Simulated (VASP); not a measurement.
# Se (P3_121) in VASP: a series of runs

Se is run at these levels: PBEsol+D3(BJ); tasks: single point.

Everything below comes from runs of VASP 6.6.1. Logs are shortened: lines on timing, memory, paths and dates and some standing lists are left out, and cuts for length are marked.

### 1 The cell of the first run

It takes space group P3_121 (No. 152, trigonal). Conventional cell: a = 3.885 Å, b = 3.885 Å, c = 5.140 Å, α = 90.00°, β = 90.00°, γ = 120.00°. Se (site symmetry 2) has 2 Se at 2.26 Å within 3.0 Å.

### 2 Single point, PBEsol+D3(BJ)

Contents of INCAR:

```
  PREC = Accurate
  ENCUT = 520
  EDIFF = 1E-6
  ISMEAR = 0
  SIGMA = 0.03
  LREAL = F
  LASPH = T
  NELM = 80
  ALGO = Normal
  ISIF = 2
  LWAVE = F
  LCHARG = F
  GGA = PS
  IVDW = 12
  NBANDS = 16
```

Contents of KPOINTS:

```
regular mesh
0
Gamma
  12 12 8
```

Contents of POSCAR:

```
Se
1.0
    3.8854949922      0.0000000000      0.0000000000
   -1.9427474961      3.3649373695      0.0000000000
    0.0000000000      0.0000000000      5.1396971945
Se
3
Direct
    0.2181741568      0.0000000000      0.3333333333
    0.0000000000      0.2181741568      0.6666666667
    0.7818258432      0.7818258432      0.0000000000
```

Potentials or basis: VASP PAW PBE potentials, release 64 (Se).

Launch:

```
cat potpaw_PBE.64/Se/POTCAR > POTCAR
mpirun -np 1 vasp_std > vasp.out
```

OUTCAR:

```text
PREC = Accurate
   ENCUT = 520
   EDIFF = 1E-6
   ISMEAR = 0
   LREAL = F
   LASPH = T
   NELM = 80
   ISIF = 2
   GGA = PS
   IVDW = 12
 IVDW          = 12

 ion  position               nearest neighbor table
   1  0.218  0.000  0.333-   3 2.26   2 2.26
   2  0.000  0.218  0.667-   3 2.26   1 2.26
   3  0.782  0.782  0.000-   2 2.26   1 2.26

  LATTYP: Found a hexagonal cell.
 ALAT       =     3.8854949922
 C/A-ratio  =     1.3227908426

  Lattice vectors:

 A1 = (   3.8854949922,   0.0000000000,   0.0000000000)
 A2 = (  -1.9427474961,   3.3649373695,   0.0000000000)
 A3 = (   0.0000000000,   0.0000000000,   5.1396971945)

Analysis of symmetry for initial positions (statically):
=====================================================================
 Subroutine PRICEL returns:
 Original cell was already a primitive cell.

 Routine SETGRP: Setting up the symmetry group for a
 hexagonal supercell.

 Subroutine GETGRP returns: Found  6 space group operations
 (whereof  2 operations were pure point group operations)
 out of a pool of 24 trial point group operations.

The static configuration has the point symmetry C_2 .
 The point group associated with its full space group is D_3 .

Analysis of symmetry for dynamics (positions and initial velocities):
=====================================================================
 Subroutine PRICEL returns:
 Original cell was already a primitive cell.

 Routine SETGRP: Setting up the symmetry group for a
 hexagonal supercell.

 Subroutine GETGRP returns: Found  6 space group operations
 (whereof  2 operations were pure point group operations)
 out of a pool of 24 trial point group operations.

The dynamic configuration has the point symmetry C_2 .
 The point group associated with its full space group is D_3 .

 Subroutine INISYM returns: Found  6 space group operations
 (whereof  2 operations are pure point group operations),
 and found     1 'primitive' translations

----------------------------------------------------------------------------------------

                                     Primitive cell

  volume of cell :      67.1987

  direct lattice vectors                    reciprocal lattice vectors
     3.885494992  0.000000000  0.000000000     0.257367466  0.148591176  0.000000000
    -1.942747496  3.364937370  0.000000000     0.000000000  0.297182351  0.000000000
[... 88 lines left out ...]
   LREAL  =      F    real-space projection
   EDIFFG = 0.1E-04   stopping-criterion for IOM
   NSW    =      0    number of steps for IOM
   IBRION =     -1    ionic relax: 0-MD 1-quasi-New 2-CG
   NFREE  =      0    steps in history (QN), initial steepest desc. (CG)
   ISIF   =      2    stress and relaxation
   ISYM   =      2    0-nonsym 1-usesym 2-fastsym
   POTIM  = 0.5000    time-step for ionic-motion
   TEBEG  =    0.0;   TEEND  =   0.0 temperature during run
   PSTRESS=    0.0 pullay stress
   NELECT =      18.0000    total number of electrons
   NUPDOWN=      -1.0000    fix difference up-down
   EMIN   =  10.00;   EMAX   =-10.00  energy-range for DOS
   EFERMI =   0.00;   METHOD = LEGACY
   ISMEAR =     0;   SIGMA  =   0.03  broadening in eV -4-tet -1-fermi 0-gaus
   EFERMI_NEDOS =   21; number of points for ismear=-14 and -15
   IALGO  =     38    algorithm
   IMIX   =      4    mixing-type and parameters
     AMIX     =   0.40;   BMIX     =  1.00
     AMIX_MAG =   1.60;   BMIX_MAG =  1.00
  volume/ion in A,a.u.               =      22.40       151.16
  Fermi-wavevector in a.u.,A,eV,Ry     =   1.055307  1.994241 15.152432  1.113672
  Thomas-Fermi vector in A             =   2.190500
   LORBIT       =      0    0 simple, 1 ext, 2 COOP (PROOUT), +10 PAW based schemes
   GGA     = PS    functional components
   LHFCALC =     F    Hartree Fock is set to
   AEXX    =    0.0000 exact exchange contribution
   IVDW    =    12    specifies the selected vdW correction
   LEPSILON=     F    determine dielectric tensor
   LRPA    =     F    only Hartree local field effects (RPA)
 non-spin polarized calculation
 Gauss-broadening in eV      SIGMA  =   0.03
  energy-cutoff  :      520.00
  volume of cell :       67.20
 maximum number of plane-waves:      1830
 NGX is ok and might be reduce to    30

 number of electron      17.9999997 magnetization

 Free energy of the ion-electron system (eV)
  ---------------------------------------------------
  ext. energy  EPLUGINS =         0.00000000
  ---------------------------------------------------
  free energy    TOTEN  =       -10.95959721 eV

  energy without entropy =      -10.95950226  energy(sigma->0) =      -10.95954973

 E-fermi :   4.6426     XC(G=0):  -9.9517

 val. band max:        4.6337334091   @ k =   0.3333   0.3333   0.5000
 cond. band min:       5.0676664937   @ k =   0.3333   0.2500   0.5000
 fundamental gap:      0.4339330846
 Fermi energy:         4.6426133882

 k-point     1 :       0.0000    0.0000    0.0000
  band No.  band energies     occupation
      1     -12.6832      2.00000
      2      -8.0107      2.00000
      3      -8.0107      2.00000
      4       0.7468      2.00000
      5       0.7946      2.00000
      6       0.7946      2.00000
[... 433 lines left out ...]
      3      -6.9408      2.00000
      4      -0.6214      2.00000
      5      -0.2760      2.00000
      6       1.1251      2.00000
[... 8 lines left out ...]
     15      12.1341      0.00000
     16      12.8928      0.00000

 [... further k-points ...]

------------------------ aborting loop because EDIFF is reached ----------------------------------------

 Edisp (eV)   -1.01018

 E8    (eV) :    -0.6380

  FORCE on cell =-STRESS in cart. coord.  units (eV):
  Direction    XX          YY          ZZ          XY          YZ          ZX
  --------------------------------------------------------------------------------------
  -------------------------------------------------------------------------------------
  Total       3.62339     3.62339     6.81444     0.00000     0.00000    -0.00000
  in kB      86.39028    86.39028   162.47256     0.00000     0.00000    -0.00000
  external pressure =      111.75 kB  Pullay stress =        0.00 kB

 VOLUME and BASIS-vectors are now :
 -----------------------------------------------------------------------------
  energy-cutoff  :      520.00
  volume of cell :       67.20
      direct lattice vectors                 reciprocal lattice vectors
     3.885494992  0.000000000  0.000000000     0.257367466  0.148591176  0.000000000
    -1.942747496  3.364937370  0.000000000     0.000000000  0.297182351  0.000000000
     0.000000000  0.000000000  5.139697195     0.000000000  0.000000000  0.194563991

 POSITION                                       TOTAL-FORCE (eV/Angst)
 -----------------------------------------------------------------------------------
      0.84771      0.00000      1.71323         2.639283     -0.000000     -0.000000
     -0.42386      0.73414      3.42646        -1.319642      2.285686      0.000000
      1.51889      2.63079      0.00000        -1.319642     -2.285686      0.000000
 -----------------------------------------------------------------------------------
    total drift:                               -0.000001     -0.000002      0.000000

  FREE ENERGIE OF THE ION-ELECTRON SYSTEM (eV)
  ---------------------------------------------------
  free  energy   TOTEN  =       -11.9697776501 eV

  energy  without entropy=      -11.9696826951  energy(sigma->0) =      -11.96973017
```

OSZICAR:

```text
N       E                     dE             d eps       ncg     rms          rms(c)
DAV:   1     0.802633166381E+02    0.80263E+02   -0.74056E+03  4192   0.952E+02
DAV:   2    -0.641724596286E+01   -0.86681E+02   -0.81895E+02  5568   0.161E+02
DAV:   3    -0.110318161924E+02   -0.46146E+01   -0.45967E+01  5352   0.415E+01
DAV:   4    -0.110582510928E+02   -0.26435E-01   -0.26431E-01  5368   0.371E+00
DAV:   5    -0.110584052136E+02   -0.15412E-03   -0.15412E-03  5536   0.277E-01    0.936E+00
DAV:   6    -0.109858660743E+02    0.72539E-01   -0.41919E-02  5120   0.125E+00    0.580E+00
DAV:   7    -0.109611992968E+02    0.24667E-01   -0.80325E-02  4992   0.166E+00    0.232E-01
DAV:   8    -0.109595413189E+02    0.16580E-02   -0.11422E-02  4608   0.674E-01    0.122E-01
DAV:   9    -0.109595887440E+02   -0.47425E-04   -0.43554E-04  5856   0.126E-01    0.432E-02
DAV:  10    -0.109595966916E+02   -0.79476E-05   -0.16392E-05  5136   0.273E-02    0.821E-03
DAV:  11    -0.109595972120E+02   -0.52044E-06   -0.47981E-06  5680   0.135E-02
   1 F= -.11969778E+02 E0= -.11969730E+02  d E =-.949550E-04
```

stdout:

```text
POSCAR found type information on POSCAR Se
 POSCAR found :  1 types and       3 ions
 scaLAPACK will be used
 -----------------------------------------------------------------------------
|                                                                             |
|                                                                             |
|     You enforced a specific xc type in the INCAR file but a different       |
|     I HOPE YOU KNOW WHAT YOU ARE DOING!                                     |
|                                                                             |
 -----------------------------------------------------------------------------

 LDA part: xc-table for (Slater+PW92), standard interpolation
 POSCAR, INCAR and KPOINTS ok, starting setup
 FFT: planning ... GRIDC
 FFT: planning ... GRID_SOFT
 FFT: planning ... GRID
 WAVECAR not read
 entering main loop
```

It took 46 s on 1 thread of Intel Xeon 6975P-C (Granite Rapids), shared host; peak memory 0.26 GiB.

What came out:

* Free energy: -11.9698 eV
* Pressure: 11.2 GPa
* Largest force: 2.639 eV/Å
* Band gap on the k mesh: zero (filled and empty bands touch)
* Dispersion energy per atom: -0.337 eV

Forces on the atoms (eV/Å):
```
Se   2.639  0.000  0.000
Se  -1.320  2.286  0.000
Se  -1.320 -2.286  0.000
```

Stress tensor (GPa, compression positive):
```
 8.64  0.00  0.00
 0.00  8.64  0.00
 0.00  0.00 16.25
```

Caveat: the stress differs along the axes, from 9 to 16 GPa; the PAW data sets were made with another functional, which shifts forces and pressure a little.

(Continued in part 2 of 2.)

The gap in the log of VASP goes by the Fermi energy; the results here count the filled bands.